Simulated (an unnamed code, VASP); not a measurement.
## Al2Cu: VASP beside the unnamed code

```
CELL_PARAMETERS angstrom
-2.02463 2.02463 2.93459
2.02463 -2.02463 2.93459
2.02463 2.02463 -2.93459
ATOMIC_POSITIONS crystal
Al 0.75000 0.25000 0.50000
Al 0.25000 0.75000 0.50000
Cu 0.50000 0.50000 0.00000
```

Change from the starting cell: strain +0.0250 x Voigt [0, 0, 1, 0, 0, 0], atoms carried along.

Alike in both runs: task single point; functional PBEsol; k mesh 16 × 16 × 16; occupations gaussian, width 0.15 eV; no spin polarisation.

|  | VASP | unnamed code |
| --- | --- | --- |
| version | VASP 6.6.1 | unnamed code |
| potentials or method | VASP PAW PBE potentials, release 64 (Al, Cu) | scalar-relativistic, plane waves, PAW |
| plane-wave cutoff (eV) | 520 | 420 |
| valence electrons in the cell | 17 | 25 |

|  | VASP | unnamed code | unnamed code less VASP |
| --- | --- | --- | --- |
| gap on the k mesh at the Fermi level (eV) | none | none | - |
| pressure (GPa) | -2.2 | -2.4 | -0.17 |
| traceless stress, the component that is largest in VASP (GPa) | -1.55 | -1.56 | -0.007 |

VASP's potentials were made for PBE, not for PBEsol. A gap of «none» marks a metal or a gap that the smearing closes. The functional is the same, so the differences come from potentials, cutoffs and numerics. VASP's potentials hold 17 valence electrons a cell and the unnamed code's 25, so a difference there can come from the potentials and not from the codes.

Cost of the runs:

- unnamed code: 3.9 s of wall time on 1 thread of an AMD EPYC 9R45 (Zen 5), started by `dft run input.yaml --threads 1 --pin off --max-ram 2560MiB --backend cpu --events-out ev --progress --plain --runs-dir out`.

Each run was timed once on a shared host, so it is rough. A time includes anything else that the run computed. The unnamed code was a development build.
